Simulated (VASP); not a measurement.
# PbF2 (Fm-3m) in VASP: a series of runs, part 2 of 2

VASP 6.6.1. The steps go on from the part before.

## Step 3: Relaxation of cell and atoms, PBE+D4

This run uses another cell than the first one, of 17.66 Å³/atom.

File INCAR:

```
ALGO = Normal ; EDIFF = 1E-7
EDIFFG = -0.005 ; ENCUT = 600
GGA = PE ; IBRION = 2
ISIF = 3 ; ISMEAR = -1
IVDW = 13 ; LASPH = T
LCHARG = F ; LREAL = F
LWAVE = F ; NELM = 60
NSW = 80 ; PREC = Accurate
SIGMA = 0.02
```

File KPOINTS:

```
k-points
0
Gamma
  6 6 6
```

File POSCAR:

```
PbF2
1.0
    0.0000000000      2.9811326741      2.9811326741
    2.9811326741      0.0000000000      2.9811326741
    2.9811326741      2.9811326741      0.0000000000
Pb F
1 2
Direct
    0.0000000000      0.0000000000      0.0000000000
    0.2500000000      0.2500000000      0.2500000000
    0.7500000000      0.7500000000      0.7500000000
```

Potentials or basis: VASP PAW PBE potentials, release 64 (Pb_d, F).

Run with:

```sh
> cat potpaw_PBE.64/Pb_d/POTCAR potpaw_PBE.64/F/POTCAR > POTCAR
> mpirun -np 1 vasp_std > vasp.out
```

OUTCAR:

```text
EDIFF = 1E-7
   EDIFFG = -0.005
   ENCUT = 600
   GGA = PE
   IBRION = 2
   ISIF = 3
   ISMEAR = -1
   IVDW = 13
   LASPH = T
   LREAL = F
   NELM = 60
   NSW = 80
   PREC = Accurate

 ion  position               nearest neighbor table
   1  0.000  0.000  0.000-   2 2.58   3 2.58   3 2.58   3 2.58   3 2.58   2 2.58   2 2.58   2 2.58

   2  0.250  0.250  0.250-   1 2.58   1 2.58   1 2.58   1 2.58
   3  0.750  0.750  0.750-   1 2.58   1 2.58   1 2.58   1 2.58

  LATTYP: Found a face centered cubic cell.
 ALAT       =     5.9622653482

  Lattice vectors:

 A1 = (   0.0000000000,   2.9811326741,   2.9811326741)
 A2 = (   2.9811326741,   0.0000000000,   2.9811326741)
 A3 = (   2.9811326741,   2.9811326741,   0.0000000000)

Analysis of symmetry for initial positions (statically):
=====================================================================
 Subroutine PRICEL returns:
 Original cell was already a primitive cell.

 Routine SETGRP: Setting up the symmetry group for a
 face centered cubic supercell.

 Subroutine GETGRP returns: Found 48 space group operations
 (whereof 48 operations were pure point group operations)
 out of a pool of 48 trial point group operations.

The static configuration has the point symmetry O_h .

Analysis of symmetry for dynamics (positions and initial velocities):
=====================================================================
 Subroutine PRICEL returns:
 Original cell was already a primitive cell.

 Routine SETGRP: Setting up the symmetry group for a
 face centered cubic supercell.

 Subroutine GETGRP returns: Found 48 space group operations
 (whereof 48 operations were pure point group operations)
 out of a pool of 48 trial point group operations.

The dynamic configuration has the point symmetry O_h .

 Subroutine INISYM returns: Found 48 space group operations
 (whereof 48 operations are pure point group operations),
 and found     1 'primitive' translations

----------------------------------------------------------------------------------------

                                     Primitive cell

  volume of cell :      52.9876

  direct lattice vectors                    reciprocal lattice vectors
     0.000000000  2.981132674  2.981132674    -0.167721485  0.167721485  0.167721485
     2.981132674  0.000000000  2.981132674     0.167721485 -0.167721485  0.167721485
     2.981132674  2.981132674  0.000000000     0.167721485  0.167721485 -0.167721485

  length of vectors
     4.215958259  4.215958259  4.215958259     0.290502134  0.290502134  0.290502134

  position of ions in fractional coordinates (direct lattice)
     0.000000000  0.000000000  0.000000000
     0.250000000  0.250000000  0.250000000
     0.750000000  0.750000000  0.750000000

  ion indices of the primitive-cell ions
   primitive index   ion index
                 1           1
                 2           2
                 3           3

----------------------------------------------------------------------------------------

 KPOINTS: k-points

Automatic generation of k-mesh.
 Grid dimensions read from file:
 generate k-points for:    6    6    6

 Generating k-lattice:

  Cartesian coordinates                     Fractional coordinates (reciprocal lattice)
    -0.027953581  0.027953581  0.027953581     0.166666667  0.000000000  0.000000000
     0.027953581 -0.027953581  0.027953581     0.000000000  0.166666667  0.000000000
     0.027953581  0.027953581 -0.027953581     0.000000000  0.000000000  0.166666667

  Length of vectors
     0.048417022  0.048417022  0.048417022

  Shift w.r.t. Gamma in fractional coordinates (k-lattice)
     0.000000000  0.000000000  0.000000000

 Subroutine IBZKPT returns following result:
 ===========================================

 Found     16 irreducible k-points:

 Following reciprocal coordinates:
            Coordinates               Weight
  0.000000  0.000000  0.000000      1.000000
  0.166667  0.000000  0.000000      8.000000
  0.333333  0.000000  0.000000      8.000000
  0.500000  0.000000  0.000000      4.000000
  0.166667  0.166667  0.000000      6.000000
  0.333333  0.166667  0.000000     24.000000
[... 8 lines left out ...]
 -0.333333  0.333333  0.166667     24.000000
 -0.333333  0.500000  0.166667     12.000000
   k-points           NKPTS =     16   k-points in BZ     NKDIM =     16   number of bands    NBANDS=     18
   number of dos      NEDOS =    301   number of ions     NIONS =      3
   total plane-waves  NPLWV =  46656
   dimension x,y,z NGX =    36 NGY =   36 NGZ =   36
   dimension x,y,z NGXF=    72 NGYF=   72 NGZF=   72
   ions per type =               1   2
   NGX,Y,Z   is equivalent  to a cutoff of  14.20, 14.20, 14.20 a.u.
   NGXF,Y,Z  is equivalent  to a cutoff of  28.39, 28.39, 28.39 a.u.
 SYSTEM =  unknown system
   PREC   = accura    normal or accurate (medium, high low for compatibility)
   ISTART =      0    job   : 0-new  1-cont  2-samecut
   ICHARG =      2    charge: 1-file 2-atom 10-const
   ISPIN  =      1    spin polarized calculation?
   LNONCOLLINEAR =      F non collinear calculations
   LSORBIT =      F    spin-orbit coupling
   LASPH  =      T    aspherical Exc in radial PAW
   ENCUT  =  600.0 eV  44.10 Ry    6.64 a.u.   8.42  8.42  8.42*2*pi/ulx,y,z
   NELM   =     60;   NELMIN=  2; NELMDL= -5     # of ELM steps
   EDIFF  = 0.1E-06   stopping-criterion for ELM
   LREAL  =      F    real-space projection
   EDIFFG = -.5E-02   stopping-criterion for IOM
   NSW    =     80    number of steps for IOM
   IBRION =      2    ionic relax: 0-MD 1-quasi-New 2-CG
   NFREE  =      1    steps in history (QN), initial steepest desc. (CG)
   ISIF   =      3    stress and relaxation
   ISYM   =      2    0-nonsym 1-usesym 2-fastsym
   POTIM  = 0.5000    time-step for ionic-motion
   TEBEG  =    0.0;   TEEND  =   0.0 temperature during run
   PSTRESS=    0.0 pullay stress
   NELECT =      28.0000    total number of electrons
   NUPDOWN=      -1.0000    fix difference up-down
   EMIN   =  10.00;   EMAX   =-10.00  energy-range for DOS
   EFERMI =   0.00;   METHOD = LEGACY
   ISMEAR =    -1;   SIGMA  =   0.02  broadening in eV -4-tet -1-fermi 0-gaus
   EFERMI_NEDOS =   21; number of points for ismear=-14 and -15
   IALGO  =     38    algorithm
   IMIX   =      4    mixing-type and parameters
     AMIX     =   0.40;   BMIX     =  1.00
     AMIX_MAG =   1.60;   BMIX_MAG =  1.00
  volume/ion in A,a.u.               =      17.66       119.19
  Fermi-wavevector in a.u.,A,eV,Ry     =   1.323537  2.501123 23.834021  1.751751
  Thomas-Fermi vector in A             =   2.453138
   LORBIT       =      0    0 simple, 1 ext, 2 COOP (PROOUT), +10 PAW based schemes
   GGA     = PE    functional components
   LHFCALC =     F    Hartree Fock is set to
   AEXX    =    0.0000 exact exchange contribution
   IVDW    =    13    specifies the selected vdW correction
   LEPSILON=     F    determine dielectric tensor
   LRPA    =     F    only Hartree local field effects (RPA)
 conjugate gradient relaxation of ions
 non-spin polarized calculation
  energy-cutoff  :      600.00
  volume of cell :       52.99
 maximum number of plane-waves:      1807
 NGX is ok and might be reduce to    36

--------------------------------------- Ionic step        1  -------------------------------------------

 number of electron      28.0000003 magnetization

 Free energy of the ion-electron system (eV)
  ---------------------------------------------------
  ext. energy  EPLUGINS =         0.00000000
  ---------------------------------------------------
  free energy    TOTEN  =       -14.34961462 eV

  energy without entropy =      -14.34961462  energy(sigma->0) =      -14.34961462

------------------------ aborting loop because EDIFF is reached ----------------------------------------

  DFT-D4 for vdW energy calculation

  Edisp (eV):   -0.56198

  FORCE on cell =-STRESS in cart. coord.  units (eV):
  Direction    XX          YY          ZZ          XY          YZ          ZX
  --------------------------------------------------------------------------------------
  -------------------------------------------------------------------------------------
  Total       1.11933     1.11933     1.11933    -0.00000     0.00000     0.00000
  in kB      33.84502    33.84502    33.84502    -0.00000     0.00000     0.00000
  external pressure =       33.85 kB  Pullay stress =        0.00 kB
[... 145 lines left out ...]
  energy  without entropy=      -14.9190278565  energy(sigma->0) =      -14.91902786

--------------------------------------- Ionic step        5  -------------------------------------------

 number of electron      27.9999999 magnetization

 Free energy of the ion-electron system (eV)
  ---------------------------------------------------
  ext. energy  EPLUGINS =         0.00000000
  ---------------------------------------------------
  free energy    TOTEN  =       -14.35243847 eV

  energy without entropy =      -14.35243847  energy(sigma->0) =      -14.35243847

 E-fermi :   2.0382     XC(G=0):  -9.2497

 val. band max:        1.4951178732   @ k =   0.5000   0.0000   0.0000
 cond. band min:       5.9259249148   @ k =   0.5000   0.5000   0.0000
 fundamental gap:      4.4308070416
 Fermi energy:         2.0382213866

 k-point     1 :       0.0000    0.0000    0.0000
  band No.  band energies     occupation
      1     -19.3390      2.00000
      2     -18.7735      2.00000
      3     -12.8982      2.00000
      4     -12.8982      2.00000
      5     -12.8982      2.00000
      6     -12.8543      2.00000
[... 10 lines left out ...]
     17       8.2476      0.00000
     18      12.0650      0.00000
[... 347 lines left out ...]
  FREE ENERGIE OF THE ION-ELECTRON SYSTEM (eV)
  ---------------------------------------------------
  free  energy   TOTEN  =       -14.9190330341 eV

  energy  without entropy=      -14.9190330341  energy(sigma->0) =      -14.91903303

 reached required accuracy - stopping structural energy minimisation
```

It took 70 s on 1 thread of AMD EPYC 7R13 (Zen 3), shared host; peak memory 0.18 GiB.

What came out:

```yaml
Free_energy: -14.9190 eV
Relaxed_volume: 17.91 Å³/atom
Relaxed_cell: a = 4.236 Å, b = 4.236 Å, c = 4.236 Å, α = 60.00°, β = 60.00°, γ = 60.00°
Space_group_after_relaxing_to_0.1_Å: Fm-3m (No. 225)
Energy_gained_by_relaxing: 2.5 meV/atom
Ionic_steps: 5
Pressure_after_relaxing: 0.0 GPa
Band_gap_on_the_k_mesh: 4.43 eV (least direct gap 4.56 eV)
Dispersion_energy_per_atom: -0.189 eV
```

Step by step:
```csv
step,energy change (eV),largest force (eV/Å),pressure (GPa),volume (Å³)
1,0.0000,0.0000,3.38,52.99
2,0.0218,0.0000,-3.49,55.90
3,-0.0073,0.0000,-0.31,53.82
4,-0.0074,0.0000,-0.07,53.75
5,-0.0074,0.0000,0.00,53.73
```

Final structure:
```yaml
crystal:
  lattice:
    - [0.00000, 2.99500, 2.99500]
    - [2.99500, 0.00000, 2.99500]
    - [2.99500, 2.99500, 0.00000]
  atoms:
    - { symbol: Pb, position: [0.00000, 0.00000, 0.00000] }
    - { symbol: F, position: [0.25000, 0.25000, 0.25000] }
    - { symbol: F, position: [0.75000, 0.75000, 0.75000] }
```

Levels at points of the mesh, in eV from the valence-band top:
| k point | band 12 | band 13 | band 14 | band 15 | band 16 | band 17 |
| --- | --- | --- | --- | --- | --- | --- |
| (0.00, 0.00, 0.00) | -1.77 | -1.77 | -1.77 | 6.75 | 6.75 | 6.75 |
| (0.50, 0.00, 0.00) | -1.94 | -1.94 | 0.00 | 5.04 | 7.58 | 7.58 |
| (0.50, 0.50, 0.00) | -1.37 | -1.37 | -0.13 | 4.43 | 7.80 | 7.80 |

Caveat: spin-orbit coupling is left out, which moves the levels of the heavy elements. A k mesh can miss the band edges.

## Step 4: Relaxation of cell and atoms, r2SCAN+rVV10

This run uses another cell than the first one, of 17.66 Å³/atom.

POSCAR is that of step 3.

File INCAR.step1:

```
  ALGO = Normal
  EDIFF = 1E-4
  ENCUT = 600
  GGA = PE
  ISMEAR = -1
  LASPH = True
  LCHARG = False
  LREAL = False
  LWAVE = True
  NELM = 80
  PREC = Accurate
  SIGMA = 0.02
```

File INCAR.step2:

```
  ALGO = Normal
  BPARAM = 11.95
  CPARAM = 0.0093
  EDIFF = 1E-7
  EDIFFG = -0.005
  ENCUT = 600
  IBRION = 2
  ISIF = 3
  ISMEAR = -1
  ISTART = 1
  IVDW_NL = 2
  LASPH = True
  LCHARG = False
  LMIXTAU = True
  LREAL = False
  LUSE_VDW = True
  LWAVE = False
  METAGGA = R2SCAN
  NELM = 80
  NSW = 80
  PREC = Accurate
  SIGMA = 0.02
```

KPOINTS is that of step 3.

Potentials or basis: VASP PAW PBE potentials, release 64 (Pb_d, F).

Run with:

```sh
> cat potpaw_PBE.64/Pb_d/POTCAR potpaw_PBE.64/F/POTCAR > POTCAR
> cp INCAR.step1 INCAR
> mpirun -np 1 vasp_std > vasp.out
> cp INCAR.step2 INCAR
> mpirun -np 1 vasp_std > vasp.out
```

OUTCAR:

```text
BPARAM = 11.95
   EDIFF = 1E-7
   EDIFFG = -0.005
   ENCUT = 600
   IBRION = 2
   ISIF = 3
   ISMEAR = -1
   ISTART = 1
   IVDW_NL = 2
   LASPH = True
   LREAL = False
   METAGGA = R2SCAN
   NELM = 80
   NSW = 80
   PREC = Accurate

 ion  position               nearest neighbor table
   1  0.000  0.000  0.000-   2 2.58   3 2.58   3 2.58   3 2.58   3 2.58   2 2.58   2 2.58   2 2.58

   2  0.250  0.250  0.250-   1 2.58   1 2.58   1 2.58   1 2.58
   3  0.750  0.750  0.750-   1 2.58   1 2.58   1 2.58   1 2.58

  LATTYP: Found a face centered cubic cell.
 ALAT       =     5.9622653482

  Lattice vectors:

 A1 = (   0.0000000000,   2.9811326741,   2.9811326741)
 A2 = (   2.9811326741,   0.0000000000,   2.9811326741)
 A3 = (   2.9811326741,   2.9811326741,   0.0000000000)

[... 176 lines left out ...]
  --------------------------------------------------------------------------------------
  -------------------------------------------------------------------------------------
  Total       -0.8802935     -0.8802935     -0.8802935      0.0000000      0.0000000     -0.0000000
  in kB      -26.6173089    -26.6173089    -26.6173089      0.0000000      0.0000000     -0.0000000
  external PRESSURE =     -26.6173089 kB  Pullay stress =       0.0000000 kB
[... 61 lines left out ...]
--------------------------------------- Ionic step        3  -------------------------------------------

 number of electron      28.0000010 magnetization

 Free energy of the ion-electron system (eV)
  ---------------------------------------------------
  ext. energy  EPLUGINS =         0.00000000
  ---------------------------------------------------
  free energy    TOTEN  =       -69.26426773 eV

  energy without entropy =      -69.26426773  energy(sigma->0) =      -69.26426773

 E-fermi :   2.2475     XC(G=0): -10.1972

 val. band max:        1.6973060835   @ k =  -0.3333   0.3333   0.1667
 cond. band min:       6.6092110407   @ k =   0.5000   0.5000   0.0000
 fundamental gap:      4.9119049573
 Fermi energy:         2.2475263469

 k-point     1 :       0.0000    0.0000    0.0000
  band No.  band energies     occupation
      1     -20.8208      2.00000
      2     -20.1994      2.00000
      3     -13.1438      2.00000
      4     -13.1438      2.00000
      5     -13.1438      2.00000
      6     -13.0839      2.00000
[... 355 lines left out ...]
  FREE ENERGIE OF THE ION-ELECTRON SYSTEM (eV)
  ---------------------------------------------------
  free  energy   TOTEN  =       -69.2642677272 eV

  energy  without entropy=      -69.2642677272  energy(sigma->0) =      -69.26426773

 reached required accuracy - stopping structural energy minimisation
```

It took 6.2 min on 1 thread of AMD EPYC 7R13 (Zen 3), shared host; peak memory 0.37 GiB.

What came out:

```
Free energy                           : -69.2643 eV
Relaxed volume                        : 17.04 Å³/atom
Relaxed cell                          : a = 4.166 Å, b = 4.166 Å, c = 4.166 Å, α = 60.00°, β = 60.00°, γ = 60.00°
Space group after relaxing (to 0.1 Å) : Fm-3m (No. 225)
Energy gained by relaxing             : 5.3 meV/atom
Ionic steps                           : 3
Pressure after relaxing               : 0.0 GPa
Band gap on the k mesh                : 4.91 eV (least direct gap 5.03 eV)
```

Step by step:
```
step  energy change (eV)  largest force (eV/Å)  pressure (GPa)  volume (Å³)
   1              0.0000                0.0000           -2.66        52.99
   2             -0.0153                0.0000            0.59        50.77
   3             -0.0160                0.0000            0.00        51.13
```

Final structure:
```xyz
3
Lattice="0.0000 2.9459 2.9459 2.9459 0.0000 2.9459 2.9459 2.9459 0.0000" Properties=species:S:1:pos:R:3 pbc="T T T"
Pb    0.0000    0.0000    0.0000
F     1.4729    1.4729    1.4729
F     4.4188    4.4188    4.4188
```

Caveat: the PAW data sets were made with another functional, which shifts forces and pressure a little; spin-orbit coupling is left out, which moves the levels of the heavy elements. A k mesh can miss the band edges.

## Step 5: Single point, PBE, non-collinear spin, zero start, spin-orbit coupling

This run uses another cell than the first one, of 17.04 Å³/atom.

File INCAR:

```
PREC     = Accurate       # precision mode
ENCUT    = 520            # plane-wave cutoff, eV
EDIFF    = 1E-7           # SCF threshold, eV
ISMEAR   = 0              # smearing method
SIGMA    = 0.01           # smearing width, eV
LREAL    = False          # projectors in reciprocal space
LASPH    = True           # aspherical terms in the spheres
NELM     = 150            # most SCF steps
ALGO     = Normal         # electronic algorithm
ISIF     = 2              # what is computed and relaxed
LWAVE    = False          # write WAVECAR
LCHARG   = False          # write CHGCAR
LNONCOLLINEAR= True           # non-collinear magnetism
MAGMOM   = 0 0 0 0 0 0 0 0 0 # initial moments
LORBIT   = 11             # projections on sites
LSORBIT  = True           # spin-orbit coupling
GGA_COMPAT= False        
LORBMOM  = True         
GGA      = PE             # functional
NBANDS   = 41             # bands
```

File KPOINTS:

```
Automatic mesh
0
Gamma
  8 8 8
```

File POSCAR:

```
PbF2
1.0
    0.0000000000      2.9458076056      2.9458076056
    2.9458076056      0.0000000000      2.9458076056
    2.9458076056      2.9458076056      0.0000000000
Pb F
1 2
Direct
    0.0000000000      0.0000000000      0.0000000000
    0.2500000000      0.2500000000      0.2500000000
    0.7500000000      0.7500000000      0.7500000000
```

Run with:

```sh
> cat potpaw_PBE.64/Pb_d/POTCAR potpaw_PBE.64/F/POTCAR > POTCAR
> mpirun -np 1 vasp_ncl > vasp.out
```

Wall time 1.7 min (1 thread of AMD EPYC 7R13 (Zen 3), shared host); peak memory 0.31 GiB.

It converged, with:

- Free energy: -14.5886 eV
- Pressure: 3.9 GPa
- Net moment: 0.00 μB per cell
- Valence electrons inside the program's atomic spheres: Pb 11.73; F 6.07

Moments on the atoms (μB; x, y, z):
```
Pb  0.00 0.00 0.00
F   0.00 0.00 0.00
F   0.00 0.00 0.00
```

Caveat: the cell stands under pressure.

## Step 6: Summary

| task | level | spin | cell | k mesh | cutoff (eV) | smearing | gap on the mesh (eV) | pressure (GPa) | relaxed volume (Å³/atom) |
| --- | --- | --- | --- | --- | --- | --- | --- | --- | --- |
| relaxation of cell and atoms | PBE+D3(BJ) | off | relaxed from a = 4.191 Å, angles 60.0°, 3 atoms | 6 × 6 × 6 | 600 | fermi-dirac 0.02 eV | 4.44 | 0.0 | 17.61 |
| relaxation of cell and atoms | PBE+D4 | off | relaxed from a = 4.216 Å, angles 60.0°, 3 atoms | 6 × 6 × 6 | 600 | fermi-dirac 0.02 eV | 4.43 | 0.0 | 17.91 |
| relaxation of cell and atoms | r2SCAN+rVV10 | off | relaxed from a = 4.216 Å, angles 60.0°, 3 atoms | 6 × 6 × 6 | 600 | fermi-dirac 0.02 eV | 4.91 | 0.0 | 17.04 |
| single point | PBE | non-collinear, zero start, SOC | a = 4.166 Å, angles 60.0°, 3 atoms | 8 × 8 × 8 | 520 | gaussian 0.01 eV | - | 3.9 | - |

Alike in all rows: potentials or basis VASP PAW PBE potentials, release 64 (Pb_d, F).

Caveats: spin-orbit coupling is left out, which moves the levels of the heavy elements (at least some runs); the PAW data sets were made with another functional, which shifts forces and pressure a little (at least some runs); the cell stands under pressure (at least some runs).

Total energies depend on the potentials used, so only differences within one code and one set of settings carry meaning.
